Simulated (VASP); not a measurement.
# Zr (P6_3/mmc) in VASP: single point with PBEsol+D4

Aim: the single point of Zr with PBEsol+D4.

Program: VASP 6.6.1. These are calculated values, not measurements. Logs are shortened: lines on timing, memory, paths and dates and some standing lists are left out, and cuts for length are marked.

## (1) The cell of the first run

It takes space group P6_3/mmc (No. 194, hexagonal). The conventional cell has a = 3.173 Å, b = 3.173 Å, c = 5.107 Å, α = 90.00°, β = 90.00°, γ = 120.00°. Zr (site symmetry -6m2) has 12 Zr at 3.14 to 3.17 Å within 4.1 Å.

## (2) Single point, PBEsol+D4

Contents of INCAR:

```
PREC     = Accurate       # precision mode
ENCUT    = 500            # plane-wave cutoff, eV
EDIFF    = 1E-6           # SCF threshold, eV
ISMEAR   = 0              # smearing method
SIGMA    = 0.1            # smearing width, eV
LREAL    = False          # projectors in reciprocal space
LASPH    = True           # aspherical terms in the spheres
NELM     = 120            # most SCF steps
ALGO     = Normal         # electronic algorithm
ISIF     = 2              # what is computed and relaxed
LWAVE    = False          # write WAVECAR
LCHARG   = True           # write CHGCAR
GGA      = PS             # functional
IVDW     = 13             # dispersion correction
LELF     = True           # ELF
LVHAR    = True         
NBANDS   = 19             # bands
GGA_COMPAT= False
```

Contents of KPOINTS:

```
Automatic mesh
0
Gamma
  15 15 8
```

Contents of POSCAR:

```
Zr
1.0
    3.1732991193      0.0000000000      0.0000000000
   -1.5866495597      2.7481576511      0.0000000000
    0.0000000000      0.0000000000      5.1073712892
Zr
2
Direct
    0.3333333333      0.6666666667      0.2500000000
    0.6666666667      0.3333333333      0.7500000000
```

Potentials or basis: VASP PAW PBE potentials, release 64 (Zr_sv).

On the command line:

```sh
> cat potpaw_PBE.64/Zr_sv/POTCAR > POTCAR
> mpirun -np 1 vasp_std > vasp.out
```

OUTCAR:

```text
PREC = Accurate
   ENCUT = 500
   EDIFF = 1E-6
   ISMEAR = 0
   LREAL = False
   LASPH = True
   NELM = 120
   ISIF = 2
   GGA = PS
   IVDW = 13

 ion  position               nearest neighbor table
   1  0.333  0.667  0.250-   2 3.14   2 3.14   2 3.14   2 3.14   2 3.14   2 3.14
   2  0.667  0.333  0.750-   1 3.14   1 3.14   1 3.14   1 3.14   1 3.14   1 3.14

  LATTYP: Found a hexagonal cell.
 ALAT       =     3.1732991193
 C/A-ratio  =     1.6094830954

  Lattice vectors:

 A1 = (   3.1732991193,   0.0000000000,   0.0000000000)
 A2 = (  -1.5866495597,   2.7481576511,   0.0000000000)
 A3 = (   0.0000000000,   0.0000000000,   5.1073712892)

Analysis of symmetry for initial positions (statically):
=====================================================================
 Subroutine PRICEL returns:
 Original cell was already a primitive cell.

 Routine SETGRP: Setting up the symmetry group for a
 hexagonal supercell.

 Subroutine GETGRP returns: Found 24 space group operations
 (whereof 12 operations were pure point group operations)
 out of a pool of 24 trial point group operations.

The static configuration has the point symmetry D_3d.
 The point group associated with its full space group is D_6h.

Analysis of symmetry for dynamics (positions and initial velocities):
=====================================================================
 Subroutine PRICEL returns:
 Original cell was already a primitive cell.

 Routine SETGRP: Setting up the symmetry group for a
 hexagonal supercell.

 Subroutine GETGRP returns: Found 24 space group operations
 (whereof 12 operations were pure point group operations)
 out of a pool of 24 trial point group operations.

The dynamic configuration has the point symmetry D_3d.
 The point group associated with its full space group is D_6h.

 Subroutine INISYM returns: Found 24 space group operations
 (whereof 12 operations are pure point group operations),
 and found     1 'primitive' translations

----------------------------------------------------------------------------------------

                                     Primitive cell

  volume of cell :      44.5400

  direct lattice vectors                    reciprocal lattice vectors
     3.173299119  0.000000000  0.000000000     0.315129448  0.181940072  0.000000000
    -1.586649560  2.748157651  0.000000000     0.000000000  0.363880143  0.000000000
     0.000000000  0.000000000  5.107371289     0.000000000  0.000000000  0.195795438

  length of vectors
     3.173299119  3.173299119  5.107371289     0.363880143  0.363880143  0.195795438

  position of ions in fractional coordinates (direct lattice)
     0.333333333  0.666666667  0.250000000
     0.666666667  0.333333333  0.750000000

  ion indices of the primitive-cell ions
   primitive index   ion index
                 1           1
                 2           2

----------------------------------------------------------------------------------------

 KPOINTS: Automatic mesh

Automatic generation of k-mesh.
 Grid dimensions read from file:
 generate k-points for:   15   15    8

 Generating k-lattice:

  Cartesian coordinates                     Fractional coordinates (reciprocal lattice)
     0.021008630  0.012129338  0.000000000     0.066666667  0.000000000  0.000000000
     0.000000000  0.024258676  0.000000000     0.000000000  0.066666667  0.000000000
     0.000000000  0.000000000  0.024474430     0.000000000  0.000000000  0.125000000

  Length of vectors
     0.024258676  0.024258676  0.024474430

  Shift w.r.t. Gamma in fractional coordinates (k-lattice)
     0.000000000  0.000000000  0.000000000

 Subroutine IBZKPT returns following result:
 ===========================================

 Found    135 irreducible k-points:

 Following reciprocal coordinates:
            Coordinates               Weight
  0.000000  0.000000  0.000000      1.000000
  0.066667 -0.000000  0.000000      6.000000
  0.133333 -0.000000  0.000000      6.000000
  0.200000 -0.000000  0.000000      6.000000
  0.266667 -0.000000  0.000000      6.000000
  0.333333 -0.000000  0.000000      6.000000
[... 16 lines left out ...]
  0.333333  0.200000  0.000000     12.000000
  0.400000  0.200000  0.000000      6.000000
 [... further k-points ...]
   k-points           NKPTS =    135   k-points in BZ     NKDIM =    135   number of bands    NBANDS=     19
   number of dos      NEDOS =    301   number of ions     NIONS =      2
   total plane-waves  NPLWV =  23040
   dimension x,y,z NGX =    24 NGY =   24 NGZ =   40
   dimension x,y,z NGXF=    48 NGYF=   48 NGZF=   80
   ions per type =               2
   NGX,Y,Z   is equivalent  to a cutoff of  12.57, 12.57, 13.02 a.u.
   NGXF,Y,Z  is equivalent  to a cutoff of  25.15, 25.15, 26.04 a.u.
 SYSTEM =  unknown system
   PREC   = accura    normal or accurate (medium, high low for compatibility)
   ISTART =      0    job   : 0-new  1-cont  2-samecut
   ICHARG =      2    charge: 1-file 2-atom 10-const
   ISPIN  =      1    spin polarized calculation?
   LNONCOLLINEAR =      F non collinear calculations
   LSORBIT =      F    spin-orbit coupling
   LASPH  =      T    aspherical Exc in radial PAW
   ENCUT  =  500.0 eV  36.75 Ry    6.06 a.u.   5.79  5.79  9.31*2*pi/ulx,y,z
   NELM   =    120;   NELMIN=  2; NELMDL= -5     # of ELM steps
   EDIFF  = 0.1E-05   stopping-criterion for ELM
   LREAL  =      F    real-space projection
   EDIFFG = 0.1E-04   stopping-criterion for IOM
   NSW    =      0    number of steps for IOM
   IBRION =     -1    ionic relax: 0-MD 1-quasi-New 2-CG
   NFREE  =      0    steps in history (QN), initial steepest desc. (CG)
   ISIF   =      2    stress and relaxation
   ISYM   =      2    0-nonsym 1-usesym 2-fastsym
   POTIM  = 0.5000    time-step for ionic-motion
   TEBEG  =    0.0;   TEEND  =   0.0 temperature during run
   PSTRESS=    0.0 pullay stress
   NELECT =      24.0000    total number of electrons
   NUPDOWN=      -1.0000    fix difference up-down
   EMIN   =  10.00;   EMAX   =-10.00  energy-range for DOS
   EFERMI =   0.00;   METHOD = LEGACY
   ISMEAR =     0;   SIGMA  =   0.10  broadening in eV -4-tet -1-fermi 0-gaus
   EFERMI_NEDOS =   21; number of points for ismear=-14 and -15
   IALGO  =     38    algorithm
   IMIX   =      4    mixing-type and parameters
     AMIX     =   0.40;   BMIX     =  1.00
     AMIX_MAG =   1.60;   BMIX_MAG =  1.00
  volume/ion in A,a.u.               =      22.27       150.29
  Fermi-wavevector in a.u.,A,eV,Ry     =   1.332177  2.517449 24.146194  1.774695
  Thomas-Fermi vector in A             =   2.461132
   LORBIT       =      0    0 simple, 1 ext, 2 COOP (PROOUT), +10 PAW based schemes
   GGA     = PS    functional components
   LHFCALC =     F    Hartree Fock is set to
   AEXX    =    0.0000 exact exchange contribution
   IVDW    =    13    specifies the selected vdW correction
   LEPSILON=     F    determine dielectric tensor
   LRPA    =     F    only Hartree local field effects (RPA)
 non-spin polarized calculation
 Gauss-broadening in eV      SIGMA  =   0.10
  energy-cutoff  :      500.00
  volume of cell :       44.54
 maximum number of plane-waves:      1152
 NGX is ok and might be reduce to    24

 number of electron      24.0000000 magnetization

 Free energy of the ion-electron system (eV)
  ---------------------------------------------------
  ext. energy  EPLUGINS =         0.00000000
  ---------------------------------------------------
  free energy    TOTEN  =       -18.16628053 eV

  energy without entropy =      -18.15603715  energy(sigma->0) =      -18.16115884

 E-fermi :   9.3832     XC(G=0): -11.4069

 val. band max:        9.3810064651   @ k =   0.2000   0.1333   0.3750
 cond. band min:       9.3938415278   @ k =   0.3333   0.3333   0.5000
 fundamental gap:      0.0128350627
 Fermi energy:         9.3832435908

 k-point     1 :       0.0000    0.0000    0.0000
  band No.  band energies     occupation
      1     -39.2826      2.00000
      2     -39.1022      2.00000
      3     -17.9085      2.00000
      4     -16.8995      2.00000
      5     -16.8995      2.00000
      6     -16.7604      2.00000
[... 11 lines left out ...]
     18      11.6570      0.00000
     19      14.0385      0.00000

 k-point     2 :       0.0667   -0.0000    0.0000
  band No.  band energies     occupation
      1     -39.2763      2.00000
      2     -39.0994      2.00000
      3     -17.8927      2.00000
      4     -16.9362      2.00000
      5     -16.9113      2.00000
      6     -16.7829      2.00000
[... 11 lines left out ...]
     18      11.5373      0.00000
     19      14.1272      0.00000

 k-point     3 :       0.1333   -0.0000    0.0000
  band No.  band energies     occupation
      1     -39.2584      2.00000
      2     -39.0916      2.00000
      3     -17.8467      2.00000
      4     -17.0399      2.00000
      5     -16.9439      2.00000
      6     -16.8884      2.00000
[... 11 lines left out ...]
     18      11.4225      0.00000
     19      14.3299      0.00000

 k-point     4 :       0.2000   -0.0000    0.0000
  band No.  band energies     occupation
      1     -39.2312      2.00000
      2     -39.0807      2.00000
      3     -17.7745      2.00000
      4     -17.1920      2.00000
      5     -17.0384      2.00000
      6     -16.9899      2.00000
[... 407 lines left out ...]
     18      14.4563      0.00000
     19      15.2411      0.00000

 k-point    23 :       0.3333    0.2000    0.0000
  band No.  band energies     occupation
      1     -39.1057      2.00000
      2     -39.0571      2.00000
      3     -17.6224      2.00000
      4     -17.4646      2.00000
      5     -17.3716      2.00000
      6     -17.2669      2.00000
[... 11 lines left out ...]
     18      14.4276      0.00000
     19      15.9820      0.00000

 k-point    24 :       0.4000    0.2000    0.0000
  band No.  band energies     occupation
      1     -39.0959      2.00000
      2     -39.0593      2.00000
      3     -17.6476      2.00000
      4     -17.4598      2.00000
      5     -17.3292      2.00000
      6     -17.3021      2.00000
[... 11 lines left out ...]
     18      14.4169      0.00000
     19      16.1832      0.00000

 [... further k-points ...]

------------------------ aborting loop because EDIFF is reached ----------------------------------------

  DFT-D4 for vdW energy calculation

  Edisp (eV):   -0.25062

  FORCE on cell =-STRESS in cart. coord.  units (eV):
  Direction    XX          YY          ZZ          XY          YZ          ZX
  --------------------------------------------------------------------------------------
  -------------------------------------------------------------------------------------
  Total       0.01194     0.01194     0.01144    -0.00000     0.00000     0.00000
  in kB       0.42967     0.42967     0.41167    -0.00000     0.00000     0.00000
  external pressure =        0.42 kB  Pullay stress =        0.00 kB

 VOLUME and BASIS-vectors are now :
 -----------------------------------------------------------------------------
  energy-cutoff  :      500.00
  volume of cell :       44.54
      direct lattice vectors                 reciprocal lattice vectors
     3.173299119  0.000000000  0.000000000     0.315129448  0.181940072  0.000000000
    -1.586649560  2.748157651  0.000000000     0.000000000  0.363880143  0.000000000
     0.000000000  0.000000000  5.107371289     0.000000000  0.000000000  0.195795438

 POSITION                                       TOTAL-FORCE (eV/Angst)
 -----------------------------------------------------------------------------------
     -0.00000      1.83211      1.27684         0.000000      0.000000      0.000000
      1.58665      0.91605      3.83053        -0.000000     -0.000000      0.000000
 -----------------------------------------------------------------------------------
    total drift:                               -0.000000      0.000000     -0.000000

  FREE ENERGIE OF THE ION-ELECTRON SYSTEM (eV)
  ---------------------------------------------------
  free  energy   TOTEN  =       -18.4169041653 eV

  energy  without entropy=      -18.4066607874  energy(sigma->0) =      -18.41178248
```

It took 64 s on 1 thread of Intel Xeon 8481C, shared host; peak memory 0.22 GiB.

Results:

| Quantity | Value |
| --- | --- |
| Free energy | -18.4169 eV |
| Pressure | 0.0 GPa |
| Band gap on the k mesh | zero (bands 12 and 13 overlap by 1.33 eV) |
| Dispersion energy per atom | -0.125 eV |

Caveat: the PAW data sets were made with another functional, which shifts forces and pressure a little.
